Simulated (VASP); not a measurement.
# K5Rb3Cl8 (P1) in VASP: single point with PBEsol

Aim: the single point of K5Rb3Cl8 with PBEsol.

Everything below comes from runs of VASP 6.6.1. Logs are shortened: lines on timing, memory, paths and dates and some standing lists are left out, and cuts for length are marked.

### Step 1. The cell of the first run

The typed cell holds 16 atoms: a = 8.993 Å, b = 8.993 Å, c = 8.993 Å, α = 60.00°, β = 60.00°, γ = 60.00°.

### Step 2. Single point, PBEsol, collinear spin

The input, INCAR:

```
SYSTEM = K5Rb3Cl8
PREC = Accurate
ENCUT = 500
EDIFF = 1E-6
ISMEAR = -1
SIGMA = 0.05
LREAL = .FALSE.
LASPH = .TRUE.
NELM = 200
ALGO = Normal
ISIF = 2
LWAVE = .FALSE.
LCHARG = .TRUE.
ISPIN = 2
MAGMOM = 0.5 0.5 0.5 0.5 0.5 0.5 0.5 0.5 0.5 0.5 0.5 0.5 0.5 0.5 0.5 0.5
LORBIT = 11
GGA = PS
LELF = .TRUE.
LVHAR = .TRUE.
NBANDS = 82
GGA_COMPAT = .FALSE.
```

The input, KPOINTS:

```
Automatic mesh
0
Gamma
  2 2 2
  0.5 0.5 0.5
```

The input, POSCAR:

```
K5Rb3Cl8
1.0
    0.0000000000      6.3587640000      6.3587640000
    6.3587640000      0.0000000000      6.3587640000
    6.3587640000      6.3587640000      0.0000000000
Cl K Rb
8 5 3
Direct
    0.7431930000      0.2517450000      0.2569510000
    0.2420380000      0.7522640000      0.7456160000
    0.2432480000      0.7551090000      0.2632670000
    0.7484130000      0.2499290000      0.7521300000
    0.2490500000      0.2507990000      0.7506000000
    0.7511940000      0.7534370000      0.2497930000
    0.2404230000      0.2561560000      0.2538630000
    0.7568770000      0.7585370000      0.7399230000
    0.9996780000      0.0087980000      0.0009270000
    0.5027490000      0.4930030000      0.5021450000
    0.5035980000      0.4957240000      0.0041730000
    0.4957880000      0.0073100000      0.9999760000
    0.0026600000      0.5085110000      0.4839940000
    0.0045700000      0.9947040000      0.4933380000
    0.0069200000      0.4912130000      0.0059410000
    0.4877240000      0.9985120000      0.5102720000
```

Potentials or basis: VASP PAW PBE potentials, release 64 (Cl, K_sv, Rb_sv).

Run with:

```bash
$ cat potpaw_PBE.64/Cl/POTCAR potpaw_PBE.64/K_sv/POTCAR potpaw_PBE.64/Rb_sv/POTCAR > POTCAR
$ mpirun -np 1 vasp_std > vasp.out
```

OUTCAR:

```text
SYSTEM = K5Rb3Cl8
   PREC = Accurate
   ENCUT = 500
   EDIFF = 1E-6
   ISMEAR = -1
   LREAL = .FALSE.
   LASPH = .TRUE.
   NELM = 200
   ISIF = 2
   ISPIN = 2
   LORBIT = 11
   GGA = PS

 ion  position               nearest neighbor table
   1  0.743  0.252  0.257-  10 3.09  11 3.13  14 3.17   9 3.17  15 3.20  16 3.23
   2  0.242  0.752  0.746-  14 3.11  16 3.13  15 3.16  10 3.20
   3  0.243  0.755  0.263-  14 2.99  13 3.10  10 3.17  12 3.21   9 3.22
   4  0.748  0.250  0.752-  12 3.15  10 3.15  11 3.17   9 3.18  14 3.27
   5  0.249  0.251  0.751-   9 3.12  16 3.13  15 3.15  10 3.15  12 3.15
   6  0.751  0.753  0.250-  13 3.09   9 3.20  12 3.21  16 3.22  15 3.22  10 3.24
   7  0.240  0.256  0.254-  15 3.06  13 3.07  14 3.17  12 3.20  11 3.20  16 3.20
   8  0.757  0.759  0.740-  14 3.08  16 3.18  13 3.22  12 3.24  15 3.28
   9  1.000  0.009  0.001-   5 3.12   1 3.17   4 3.18   6 3.20   3 3.22  14 4.39  15 4.39  16 4.40
                            16 4.59  15 4.60  14 4.61
  10  0.503  0.493  0.502-   1 3.09   4 3.15   5 3.15   3 3.17   2 3.20   6 3.24  16 4.48  15 4.49
                            14 4.50  14 4.50  15 4.50  16 4.52
  11  0.504  0.496  0.004-   1 3.13   4 3.17   7 3.20  15 4.48  16 4.48  16 4.51  15 4.51
  12  0.496  0.007  1.000-   4 3.15   5 3.15   7 3.20   3 3.21   6 3.21   8 3.24  15 4.37  14 4.43
                            16 4.48  16 4.51  14 4.57  15 4.62
  13  0.003  0.509  0.484-   7 3.07   6 3.09   3 3.10   8 3.22  15 4.36  14 4.42  16 4.48  16 4.52
                            14 4.57  15 4.64
  14  0.005  0.995  0.493-   3 2.99   8 3.08   2 3.11   7 3.17   1 3.17   4 3.27   9 4.39  13 4.42
                            15 4.42  12 4.43  16 4.44  10 4.50  10 4.50  16 4.56  12 4.57  15 4.57
  15  0.007  0.491  0.006-   7 3.06   5 3.15   2 3.16   1 3.20   6 3.22   8 3.28  13 4.36  12 4.37
                             9 4.39  14 4.42  11 4.48  10 4.49  10 4.50  11 4.51  14 4.57   9 4.60
  16  0.488  0.999  0.510-   2 3.13   5 3.13   8 3.18   7 3.20   6 3.22   1 3.23   9 4.40  14 4.44
                            13 4.48  10 4.48  12 4.48  11 4.48  11 4.51  12 4.51  10 4.52  13 4.52

  LATTYP: Found a face centered cubic cell.
 ALAT       =    12.7175280000

  Lattice vectors:

 A1 = (   0.0000000000,   6.3587640000,   6.3587640000)
 A2 = (   6.3587640000,   0.0000000000,   6.3587640000)
 A3 = (   6.3587640000,   6.3587640000,   0.0000000000)

Analysis of symmetry for initial positions (statically):
=====================================================================
 Subroutine PRICEL returns:
 Original cell was already a primitive cell.

 Routine SETGRP: Setting up the symmetry group for a
 face centered cubic supercell.

 Subroutine GETGRP returns: Found  1 space group operations
 (whereof  1 operations were pure point group operations)
 out of a pool of 48 trial point group operations.

The static configuration has the point symmetry C_1 .

Analysis of symmetry for dynamics (positions and initial velocities):
=====================================================================
 Subroutine PRICEL returns:
 Original cell was already a primitive cell.

 Routine SETGRP: Setting up the symmetry group for a
 face centered cubic supercell.

 Subroutine GETGRP returns: Found  1 space group operations
 (whereof  1 operations were pure point group operations)
 out of a pool of 48 trial point group operations.

The dynamic configuration has the point symmetry C_1 .

Analysis of structural, dynamic, and magnetic symmetry:
=====================================================================
 Subroutine PRICEL returns:
 Original cell was already a primitive cell.

 Routine SETGRP: Setting up the symmetry group for a
 face centered cubic supercell.

 Subroutine GETGRP returns: Found  1 space group operations
 (whereof  1 operations were pure point group operations)
 out of a pool of 48 trial point group operations.

The overall configuration has the point symmetry C_1 .

 Subroutine INISYM returns: Found  1 space group operations
 (whereof  1 operations are pure point group operations),
 and found     1 'primitive' translations

----------------------------------------------------------------------------------------

                                     Primitive cell

  volume of cell :     514.2190

  direct lattice vectors                    reciprocal lattice vectors
     0.000000000  6.358764000  6.358764000    -0.078631633  0.078631633  0.078631633
[... 95 lines left out ...]
 SYSTEM =  K5Rb3Cl8
   PREC   = accura    normal or accurate (medium, high low for compatibility)
   ISTART =      0    job   : 0-new  1-cont  2-samecut
   ICHARG =      2    charge: 1-file 2-atom 10-const
   ISPIN  =      2    spin polarized calculation?
   LNONCOLLINEAR =      F non collinear calculations
   LSORBIT =      F    spin-orbit coupling
   LASPH  =      T    aspherical Exc in radial PAW
   ENCUT  =  500.0 eV  36.75 Ry    6.06 a.u.  16.40 16.40 16.40*2*pi/ulx,y,z
   NELM   =    200;   NELMIN=  2; NELMDL= -5     # of ELM steps
   EDIFF  = 0.1E-05   stopping-criterion for ELM
   LREAL  =      F    real-space projection
   EDIFFG = 0.1E-04   stopping-criterion for IOM
   NSW    =      0    number of steps for IOM
   IBRION =     -1    ionic relax: 0-MD 1-quasi-New 2-CG
   NFREE  =      0    steps in history (QN), initial steepest desc. (CG)
   ISIF   =      2    stress and relaxation
   ISYM   =      2    0-nonsym 1-usesym 2-fastsym
   POTIM  = 0.5000    time-step for ionic-motion
   TEBEG  =    0.0;   TEEND  =   0.0 temperature during run
   PSTRESS=    0.0 pullay stress
   NELECT =     128.0000    total number of electrons
   NUPDOWN=      -1.0000    fix difference up-down
   EMIN   =  10.00;   EMAX   =-10.00  energy-range for DOS
   EFERMI =   0.00;   METHOD = LEGACY
   ISMEAR =    -1;   SIGMA  =   0.05  broadening in eV -4-tet -1-fermi 0-gaus
   EFERMI_NEDOS =   21; number of points for ismear=-14 and -15
   IALGO  =     38    algorithm
   IMIX   =      4    mixing-type and parameters
     AMIX     =   0.40;   BMIX     =  1.00
     AMIX_MAG =   1.60;   BMIX_MAG =  1.00
  volume/ion in A,a.u.               =      32.14       216.88
  Fermi-wavevector in a.u.,A,eV,Ry     =   1.029822  1.946081 14.429429  1.060533
  Thomas-Fermi vector in A             =   2.163889
   LORBIT       =     11    0 simple, 1 ext, 2 COOP (PROOUT), +10 PAW based schemes
   GGA     = PS    functional components
   LHFCALC =     F    Hartree Fock is set to
   AEXX    =    0.0000 exact exchange contribution
   IVDW    =     0    specifies the selected vdW correction
   LEPSILON=     F    determine dielectric tensor
   LRPA    =     F    only Hartree local field effects (RPA)
 spin polarized calculation
  energy-cutoff  :      500.00
  volume of cell :      514.22
 maximum number of plane-waves:     13053
 NGX is ok and might be reduce to    70

 number of electron     128.0000001 magnetization       0.0007156

 number of electron     128.0000001 magnetization      -0.0001358

 Free energy of the ion-electron system (eV)
  ---------------------------------------------------
  ext. energy  EPLUGINS =         0.00000000
  ---------------------------------------------------
  free energy    TOTEN  =       -55.51292043 eV

  energy without entropy =      -55.51292042  energy(sigma->0) =      -55.51292042

 E-fermi :  -0.6466     XC(G=0):  -7.7281

 val. band max:       -1.8496976077   @ k =   0.0000   0.2500   0.0000
 cond. band min:       3.5300578034   @ k =   0.0000   0.2500   0.0000
 fundamental gap:      5.3797554111
 Fermi energy:        -0.6466331583

 spin component 1

 k-point     1 :       0.2500    0.2500    0.2500
  band No.  band energies     occupation
      1     -29.1354      1.00000
      2     -29.0520      1.00000
      3     -29.0498      1.00000
      4     -28.9524      1.00000
      5     -28.9447      1.00000
      6     -25.3968      1.00000
[... 1253 lines left out ...]
     75       5.8747      0.00000
     76       5.9227      0.00000
 Fermi energy:        -0.6466331583

 spin component 2

 k-point     1 :       0.2500    0.2500    0.2500
  band No.  band energies     occupation
      1     -29.1354      1.00000
      2     -29.0520      1.00000
      3     -29.0498      1.00000
      4     -28.9524      1.00000
      5     -28.9447      1.00000
      6     -25.3968      1.00000
[... 1253 lines left out ...]
     75       5.8747      0.00000
     76       5.9227      0.00000
 [bands above 76 left out]

------------------------ aborting loop because EDIFF is reached ----------------------------------------

  FORCE on cell =-STRESS in cart. coord.  units (eV):
  Direction    XX          YY          ZZ          XY          YZ          ZX
  --------------------------------------------------------------------------------------
  -------------------------------------------------------------------------------------
  Total        1.0873430      0.8051419      0.7642411     -0.0174345      0.0163651      0.0438268
  in kB        3.3878878      2.5086201      2.3811834     -0.0543216      0.0509895      0.1365532
  external PRESSURE =       2.7592304 kB  Pullay stress =       0.0000000 kB

 VOLUME and BASIS-vectors are now :
 -----------------------------------------------------------------------------
  energy-cutoff  :      500.00
  volume of cell :      514.22
      direct lattice vectors                 reciprocal lattice vectors
     0.000000000  6.358764000  6.358764000    -0.078631633  0.078631633  0.078631633
     6.358764000  0.000000000  6.358764000     0.078631633 -0.078631633  0.078631633
     6.358764000  6.358764000  0.000000000     0.078631633  0.078631633 -0.078631633

 POSITION                                       TOTAL-FORCE (eV/Angst)
 -----------------------------------------------------------------------------------
      3.23468      6.35968      6.32658        -0.065743     -0.189435     -0.001686
      9.52467      6.28026      6.32253         0.043961      0.342592     -0.005185
      6.47561      3.22081      6.34832        -0.561383     -0.059711      0.088787
      6.37186      9.54160      6.34822         0.141322      0.009016      0.040256
      6.36766      6.35654      3.17842         0.023742     -0.006017     -0.010381
      6.37930      6.36504      9.56759        -0.002434     -0.067384     -0.014288
[... 8 lines left out ...]
      3.16128      0.08178      3.16751         0.089287     -0.311015      0.011045
      9.59400      6.34602      9.45062        -0.117732      0.014806      0.106564
 -----------------------------------------------------------------------------------
    total drift:                               -0.000044     -0.000106     -0.000031

  FREE ENERGIE OF THE ION-ELECTRON SYSTEM (eV)
  ---------------------------------------------------
  free  energy   TOTEN  =       -55.5129204250 eV

  energy  without entropy=      -55.5129204249  energy(sigma->0) =      -55.51292042

 total charge

# of ion       s       p       d       tot
------------------------------------------
    1        1.579   3.545   0.000   5.124
    2        1.579   3.543   0.000   5.122
    3        1.579   3.544   0.000   5.123
    4        1.578   3.536   0.000   5.114
    5        1.579   3.544   0.000   5.123
    6        1.578   3.539   0.000   5.117
[... 8 lines left out ...]
   15        1.940   5.354   0.031   7.326
   16        1.940   5.354   0.030   7.325
--------------------------------------------------
tot         28.228  72.245   0.214 100.686

 magnetization (x)

# of ion       s       p       d       tot
------------------------------------------
    1        0.000   0.000   0.000   0.000
    2        0.000   0.000   0.000   0.000
    3        0.000   0.000   0.000   0.000
    4        0.000   0.000   0.000   0.000
    5        0.000   0.000   0.000   0.000
    6        0.000   0.000   0.000   0.000
[... 8 lines left out ...]
   15        0.000   0.000  -0.000   0.000
   16        0.000   0.000  -0.000   0.000
--------------------------------------------------
tot          0.000   0.000  -0.000   0.000
```

Wall time 38 min (1 thread of Intel Xeon Platinum 8559C (Emerald Rapids), shared host); peak memory 1.5 GiB.

What came out:

```yaml
Free_energy: -55.5129 eV
Pressure: 0.3 GPa
Largest_force: 0.571 eV/Å
Band_gap_on_the_k_mesh: 5.38 eV
Net_moment: 0.00 μB per cell
Valence_electrons_inside_the_program's_atomic_spheres: Cl 5.12, 5.11, 5.13 (each value once); K 7.55, 7.54 (each value once); Rb 7.33
```

Forces in eV/Å, atoms in the order of the input:
```
Cl  -0.066 -0.189 -0.002
Cl   0.044  0.343 -0.005
Cl  -0.561 -0.060  0.089
Cl   0.141  0.009  0.040
Cl   0.024 -0.006 -0.010
Cl  -0.002 -0.067 -0.014
Cl  -0.092  0.166  0.229
Cl   0.035  0.063 -0.396
K   -0.066 -0.043 -0.102
K    0.086 -0.008  0.054
K    0.019 -0.078  0.065
K   -0.080  0.089  0.009
K    0.152  0.097 -0.111
Rb   0.394 -0.019  0.036
Rb   0.089 -0.311  0.011
Rb  -0.118  0.015  0.107
```

Stress tensor (GPa, compression positive):
```
 0.34 -0.01  0.01
-0.01  0.25  0.01
 0.01  0.01  0.24
```

Caveat: the PAW data sets were made with another functional, which shifts forces and pressure a little; a shifted mesh leaves out Γ, where band edges can lie.
